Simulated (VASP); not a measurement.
# Ni (Pm-3n) in VASP: a series of runs

Ni is run at these levels: LDA; tasks: single point, relaxation of cell and atoms.

All numbers are computed with VASP 6.6.1; they aren't measurements. Logs are shortened: lines on timing, memory, paths and dates and some standing lists are left out, and cuts for length are marked.

### 1 The cell of the first run

It takes space group Pm-3n (No. 223, cubic). Conventional cell: a = 4.341 Å, b = 4.341 Å, c = 4.341 Å, α = 90.00°, β = 90.00°, γ = 90.00°. Ni (site symmetry m-3) has 12 Ni at 2.43 Å within 3.2 Å. Within 2.9 Å of Ni (site symmetry -4m2) lie 14 Ni at 2.17 to 2.66 Å.

### 2 Single point, LDA

The input, INCAR:

```
SYSTEM = Ni
PREC     = Accurate       ! precision mode
ENCUT    = 520            ! plane-wave cutoff, eV
EDIFF    = 1E-6           ! SCF threshold, eV
ISMEAR   = -1             ! smearing method
SIGMA    = 0.1            ! smearing width, eV
LREAL    = .False.        ! projectors in reciprocal space
LASPH    = .True.         ! aspherical terms in the spheres
NELM     = 60             ! most SCF steps
ALGO     = Normal         ! electronic algorithm
ISIF     = 2              ! what is computed and relaxed
LWAVE    = .False.        ! write WAVECAR
LCHARG   = .False.        ! write CHGCAR
GGA      = CA             ! functional
NBANDS   = 50             ! bands
```

The input, KPOINTS:

```
regular mesh
0
Gamma
  6 6 6
  0 0 0
```

The input, POSCAR:

```
Ni
1.0
    4.3411701780      0.0000000000      0.0000000000
    0.0000000000      4.3411701780      0.0000000000
    0.0000000000      0.0000000000      4.3411701780
Ni
8
Direct
    0.0000000000      1.0000000000      0.0000000000
    0.5000000000      0.5000000000      0.5000000000
    0.2500000000      0.0000000000      0.5000000000
    0.7500000000      0.0000000000      0.5000000000
    0.5000000000      0.2500000000      1.0000000000
    0.5000000000      0.7500000000      1.0000000000
    1.0000000000      0.5000000000      0.2500000000
    1.0000000000      0.5000000000      0.7500000000
```

Potentials or basis: VASP PAW LDA potentials, release 64 (Ni).

Run with:

```
> cat potpaw_LDA.64/Ni/POTCAR > POTCAR
> mpirun -np 1 vasp_std > vasp.out
```

OUTCAR:

```text
SYSTEM = Ni
   PREC = Accurate
   ENCUT = 520
   EDIFF = 1E-6
   ISMEAR = -1
   LREAL = .False.
   LASPH = .True.
   NELM = 60
   ISIF = 2
   GGA = CA

 ion  position               nearest neighbor table
   1  0.000  0.000  0.000-   3 2.43   4 2.43   5 2.43   6 2.43   7 2.43   8 2.43   3 2.43   4 2.43
                             7 2.43   8 2.43   5 2.43   6 2.43
   2  0.500  0.500  0.500-   3 2.43   4 2.43   5 2.43   6 2.43   7 2.43   8 2.43   5 2.43   6 2.43
                             3 2.43   4 2.43   7 2.43   8 2.43
   3  0.250  0.000  0.500-   4 2.17   4 2.17   1 2.43   1 2.43   2 2.43   2 2.43   8 2.66   5 2.66
                             5 2.66   6 2.66   6 2.66   7 2.66   8 2.66   7 2.66
   4  0.750  0.000  0.500-   3 2.17   3 2.17   1 2.43   1 2.43   2 2.43   2 2.43   8 2.66   5 2.66
                             5 2.66   6 2.66   6 2.66   7 2.66   8 2.66   7 2.66
   5  0.500  0.250  0.000-   6 2.17   6 2.17   1 2.43   2 2.43   2 2.43   1 2.43   8 2.66   4 2.66
                             3 2.66   4 2.66   3 2.66   7 2.66   7 2.66   8 2.66
   6  0.500  0.750  0.000-   5 2.17   5 2.17   1 2.43   2 2.43   2 2.43   1 2.43   8 2.66   4 2.66
                             3 2.66   4 2.66   3 2.66   7 2.66   7 2.66   8 2.66
   7  0.000  0.500  0.250-   8 2.17   8 2.17   1 2.43   2 2.43   1 2.43   2 2.43   3 2.66   4 2.66
                             5 2.66   3 2.66   4 2.66   6 2.66   5 2.66   6 2.66
   8  0.000  0.500  0.750-   7 2.17   7 2.17   1 2.43   2 2.43   1 2.43   2 2.43   3 2.66   4 2.66
                             5 2.66   3 2.66   4 2.66   6 2.66   5 2.66   6 2.66

  LATTYP: Found a simple cubic cell.
 ALAT       =     4.3411701780

  Lattice vectors:

 A1 = (   4.3411701780,   0.0000000000,   0.0000000000)
 A2 = (   0.0000000000,   4.3411701780,   0.0000000000)
 A3 = (   0.0000000000,   0.0000000000,   4.3411701780)

Analysis of symmetry for initial positions (statically):
=====================================================================
 Subroutine PRICEL returns:
 Original cell was already a primitive cell.

 Routine SETGRP: Setting up the symmetry group for a
 simple cubic supercell.

 Subroutine GETGRP returns: Found 48 space group operations
 (whereof 24 operations were pure point group operations)
 out of a pool of 48 trial point group operations.

The static configuration has the point symmetry T_h .
 The point group associated with its full space group is O_h .

Analysis of symmetry for dynamics (positions and initial velocities):
=====================================================================
 Subroutine PRICEL returns:
 Original cell was already a primitive cell.

 Routine SETGRP: Setting up the symmetry group for a
 simple cubic supercell.

 Subroutine GETGRP returns: Found 48 space group operations
 (whereof 24 operations were pure point group operations)
 out of a pool of 48 trial point group operations.

The dynamic configuration has the point symmetry T_h .
 The point group associated with its full space group is O_h .

 Subroutine INISYM returns: Found 48 space group operations
 (whereof 24 operations are pure point group operations),
 and found     1 'primitive' translations

----------------------------------------------------------------------------------------

                                     Primitive cell

  volume of cell :      81.8126

  direct lattice vectors                    reciprocal lattice vectors
     4.341170178  0.000000000  0.000000000     0.230352637  0.000000000  0.000000000
     0.000000000  4.341170178  0.000000000     0.000000000  0.230352637  0.000000000
     0.000000000  0.000000000  4.341170178     0.000000000  0.000000000  0.230352637

  length of vectors
     4.341170178  4.341170178  4.341170178     0.230352637  0.230352637  0.230352637

  position of ions in fractional coordinates (direct lattice)
     0.000000000  0.000000000  0.000000000
     0.500000000  0.500000000  0.500000000
     0.250000000  0.000000000  0.500000000
     0.750000000  0.000000000  0.500000000
     0.500000000  0.250000000  0.000000000
     0.500000000  0.750000000  0.000000000
     0.000000000  0.500000000  0.250000000
     0.000000000  0.500000000  0.750000000

  ion indices of the primitive-cell ions
   primitive index   ion index
                 1           1
                 2           2
                 3           3
                 4           4
                 5           5
                 6           6
                 7           7
                 8           8

----------------------------------------------------------------------------------------

 KPOINTS: regular mesh

Automatic generation of k-mesh.
 Grid dimensions read from file:
 generate k-points for:    6    6    6

 Generating k-lattice:

  Cartesian coordinates                     Fractional coordinates (reciprocal lattice)
     0.038392106  0.000000000  0.000000000     0.166666667  0.000000000  0.000000000
     0.000000000  0.038392106  0.000000000     0.000000000  0.166666667  0.000000000
     0.000000000  0.000000000  0.038392106     0.000000000  0.000000000  0.166666667

  Length of vectors
     0.038392106  0.038392106  0.038392106

  Shift w.r.t. Gamma in fractional coordinates (k-lattice)
     0.000000000  0.000000000  0.000000000

 Subroutine IBZKPT returns following result:
 ===========================================

 Found     20 irreducible k-points:

 Following reciprocal coordinates:
            Coordinates               Weight
  0.000000  0.000000  0.000000      1.000000
  0.166667  0.000000  0.000000      6.000000
  0.333333  0.000000  0.000000      6.000000
  0.500000  0.000000  0.000000      3.000000
  0.166667  0.166667  0.000000     12.000000
  0.333333  0.166667  0.000000     24.000000
[... 12 lines left out ...]
  0.500000  0.500000  0.333333      6.000000
  0.500000  0.500000  0.500000      1.000000
   k-points           NKPTS =     20   k-points in BZ     NKDIM =     20   number of bands    NBANDS=     50
   number of dos      NEDOS =    301   number of ions     NIONS =      8
   total plane-waves  NPLWV =  32768
   dimension x,y,z NGX =    32 NGY =   32 NGZ =   32
   dimension x,y,z NGXF=    64 NGYF=   64 NGZF=   64
   ions per type =               8
   NGX,Y,Z   is equivalent  to a cutoff of  12.25, 12.25, 12.25 a.u.
   NGXF,Y,Z  is equivalent  to a cutoff of  24.51, 24.51, 24.51 a.u.
 SYSTEM =  Ni
   PREC   = accura    normal or accurate (medium, high low for compatibility)
   ISTART =      0    job   : 0-new  1-cont  2-samecut
   ICHARG =      2    charge: 1-file 2-atom 10-const
   ISPIN  =      1    spin polarized calculation?
   LNONCOLLINEAR =      F non collinear calculations
   LSORBIT =      F    spin-orbit coupling
   LASPH  =      T    aspherical Exc in radial PAW
   ENCUT  =  520.0 eV  38.22 Ry    6.18 a.u.   8.07  8.07  8.07*2*pi/ulx,y,z
   NELM   =     60;   NELMIN=  2; NELMDL= -5     # of ELM steps
   EDIFF  = 0.1E-05   stopping-criterion for ELM
   LREAL  =      F    real-space projection
   EDIFFG = 0.1E-04   stopping-criterion for IOM
   NSW    =      0    number of steps for IOM
   IBRION =     -1    ionic relax: 0-MD 1-quasi-New 2-CG
   NFREE  =      0    steps in history (QN), initial steepest desc. (CG)
   ISIF   =      2    stress and relaxation
   ISYM   =      2    0-nonsym 1-usesym 2-fastsym
   POTIM  = 0.5000    time-step for ionic-motion
   TEBEG  =    0.0;   TEEND  =   0.0 temperature during run
   PSTRESS=    0.0 pullay stress
   NELECT =      80.0000    total number of electrons
   NUPDOWN=      -1.0000    fix difference up-down
   EMIN   =  10.00;   EMAX   =-10.00  energy-range for DOS
   EFERMI =   0.00;   METHOD = LEGACY
   ISMEAR =    -1;   SIGMA  =   0.10  broadening in eV -4-tet -1-fermi 0-gaus
   EFERMI_NEDOS =   21; number of points for ismear=-14 and -15
   IALGO  =     38    algorithm
   IMIX   =      4    mixing-type and parameters
     AMIX     =   0.40;   BMIX     =  1.00
     AMIX_MAG =   1.60;   BMIX_MAG =  1.00
  volume/ion in A,a.u.               =      10.23        69.01
  Fermi-wavevector in a.u.,A,eV,Ry     =   1.624918  3.070649 35.924242  2.640357
  Thomas-Fermi vector in A             =   2.718126
   LORBIT       =      0    0 simple, 1 ext, 2 COOP (PROOUT), +10 PAW based schemes
   GGA     = CA    functional components
   LHFCALC =     F    Hartree Fock is set to
   AEXX    =    0.0000 exact exchange contribution
   IVDW    =     0    specifies the selected vdW correction
   LEPSILON=     F    determine dielectric tensor
   LRPA    =     F    only Hartree local field effects (RPA)
 non-spin polarized calculation
  energy-cutoff  :      520.00
  volume of cell :       81.81
 maximum number of plane-waves:      2272
   NGX = 17   NGY = 17   NGZ = 17

 number of electron      80.0000126 magnetization

 Free energy of the ion-electron system (eV)
  ---------------------------------------------------
  ext. energy  EPLUGINS =         0.00000000
  ---------------------------------------------------
  free energy    TOTEN  =       -51.65033295 eV

  energy without entropy =      -51.03044063  energy(sigma->0) =      -51.34038679

 E-fermi :   9.8486     XC(G=0): -13.9683

 val. band max:        9.8395024879   @ k =   0.3333   0.1667   0.0000
 cond. band min:       9.8499278323   @ k =   0.3333   0.1667   0.1667
 fundamental gap:      0.0104253444
 Fermi energy:         9.8486125116

 k-point     1 :       0.0000    0.0000    0.0000
  band No.  band energies     occupation
      1       0.5516      2.00000
      2       4.9214      2.00000
      3       4.9214      2.00000
      4       5.6066      2.00000
      5       6.0393      2.00000
      6       6.0393      2.00000
[... 42 lines left out ...]
     49      18.6811      0.00000
     50      18.6811      0.00000

 k-point     2 :       0.1667    0.0000    0.0000
  band No.  band energies     occupation
      1       0.7902      2.00000
      2       4.7139      2.00000
      3       5.0659      2.00000
      4       5.2994      2.00000
      5       5.9929      2.00000
      6       5.9929      2.00000
[... 946 lines left out ...]
 k-point    20 :       0.5000    0.5000    0.5000
  band No.  band energies     occupation
      1       5.1720      2.00000
      2       5.1720      2.00000
      3       5.1720      2.00000
      4       5.1720      2.00000
      5       5.1720      2.00000
      6       5.1720      2.00000
[... 42 lines left out ...]
     49      25.0089      0.00000
     50      25.0187      0.00000

------------------------ aborting loop because EDIFF is reached ----------------------------------------

  FORCE on cell =-STRESS in cart. coord.  units (eV):
  Direction    XX          YY          ZZ          XY          YZ          ZX
  --------------------------------------------------------------------------------------
  -------------------------------------------------------------------------------------
  Total       -0.0652316     -0.0652316     -0.0652316      0.0000000      0.0000000     -0.0000000
  in kB       -1.2774620     -1.2774620     -1.2774620      0.0000000      0.0000000     -0.0000000
  external PRESSURE =      -1.2774620 kB  Pullay stress =       0.0000000 kB

 VOLUME and BASIS-vectors are now :
 -----------------------------------------------------------------------------
  energy-cutoff  :      520.00
  volume of cell :       81.81
      direct lattice vectors                 reciprocal lattice vectors
     4.341170178  0.000000000  0.000000000     0.230352637  0.000000000  0.000000000
     0.000000000  4.341170178  0.000000000     0.000000000  0.230352637  0.000000000
     0.000000000  0.000000000  4.341170178     0.000000000  0.000000000  0.230352637

 POSITION                                       TOTAL-FORCE (eV/Angst)
 -----------------------------------------------------------------------------------
      0.00000      0.00000      0.00000         0.000000     -0.000000     -0.000000
      2.17059      2.17059      2.17059         0.000000     -0.000000     -0.000000
      1.08529      0.00000      2.17059         0.000000      0.000000     -0.000000
      3.25588      0.00000      2.17059        -0.000000      0.000000     -0.000000
      2.17059      1.08529      0.00000        -0.000000     -0.000000      0.000000
      2.17059      3.25588      0.00000         0.000000     -0.000000      0.000000
      0.00000      2.17059      1.08529         0.000000     -0.000000     -0.000000
      0.00000      2.17059      3.25588        -0.000000      0.000000     -0.000000
 -----------------------------------------------------------------------------------
    total drift:                                0.000000     -0.000000      0.000000

  FREE ENERGIE OF THE ION-ELECTRON SYSTEM (eV)
  ---------------------------------------------------
  free  energy   TOTEN  =       -51.6503329532 eV

  energy  without entropy=      -51.0304406320  energy(sigma->0) =      -51.34038679
```

Wall time 50 s (1 thread of Intel Xeon Platinum 8488C (Sapphire Rapids), shared host); peak memory 0.18 GiB.

What came out:

| Quantity | Value |
| --- | --- |
| Free energy | -51.6503 eV |
| Pressure | -0.1 GPa |
| Band gap on the k mesh | zero (bands 40 and 41 overlap by 0.16 eV) |

Levels at points of the mesh, in eV from the Fermi level:
```csv
k point,band 36,band 37,band 38,band 39,band 40,band 41,band 42,band 43,band 44,band 45
"(0.00, 0.00, 0.00)",-0.19,-0.19,-0.19,0.02,0.02,0.02,1.56,1.56,1.56,3.20
"(0.50, 0.00, 0.00)",-0.42,-0.37,-0.37,0.01,0.01,0.28,0.28,2.27,2.27,2.87
"(0.50, 0.50, 0.00)",-0.39,-0.31,-0.14,-0.14,-0.13,0.05,0.13,0.13,0.35,2.50
"(0.50, 0.50, 0.50)",-0.33,-0.29,-0.29,-0.29,-0.29,0.69,0.69,0.69,0.69,0.69
```

Caveat: the run has no spin polarisation.

### 3 Single point, LDA

The input, INCAR:

```
SYSTEM = Ni
PREC = Accurate ; ENCUT = 520
EDIFF = 1E-6 ; ISMEAR = -1
SIGMA = 0.1 ; LREAL = .FALSE.
LASPH = .TRUE. ; NELM = 80
ALGO = Normal ; ISIF = 2
LWAVE = .FALSE. ; LCHARG = .FALSE.
NBANDS = 50
```

The input, KPOINTS:

```
regular mesh
0
G
  8 8 8
  0 0 0
```

POSCAR is that of step 2.

Potentials or basis: VASP PAW LDA potentials, release 64 (Ni).

Run with:

```
> cat potpaw_LDA.64/Ni/POTCAR > POTCAR
> mpirun -np 1 vasp_std > vasp.out
```

Run time: 80 s. Hardware: 1 thread of Intel Xeon Platinum 8488C (Sapphire Rapids), shared host; peak memory 0.21 GiB.

Results (log left out):

| Item | Value |
| --- | --- |
| Free energy | -51.6401 eV |
| Pressure | -0.1 GPa |
| Band gap on the k mesh | zero (bands 40 and 41 overlap by 0.20 eV) |

Levels at points of the mesh, in eV from the Fermi level:
```
           k point  band 39  band 40  band 41  band 42  band 43  band 44
(0.00, 0.00, 0.00)     0.02     0.02     0.02     1.56     1.56     1.56
(0.50, 0.00, 0.00)     0.01     0.01     0.28     0.28     2.27     2.27
(0.50, 0.50, 0.00)    -0.14    -0.13     0.05     0.13     0.13     0.35
(0.50, 0.50, 0.50)    -0.29    -0.29     0.69     0.69     0.69     0.69
```

Caveat: the run has no spin polarisation. Spin polarisation is off, so any magnetic state and its effect on volume and gap are missing.

(Continued in part 2 of 2.)
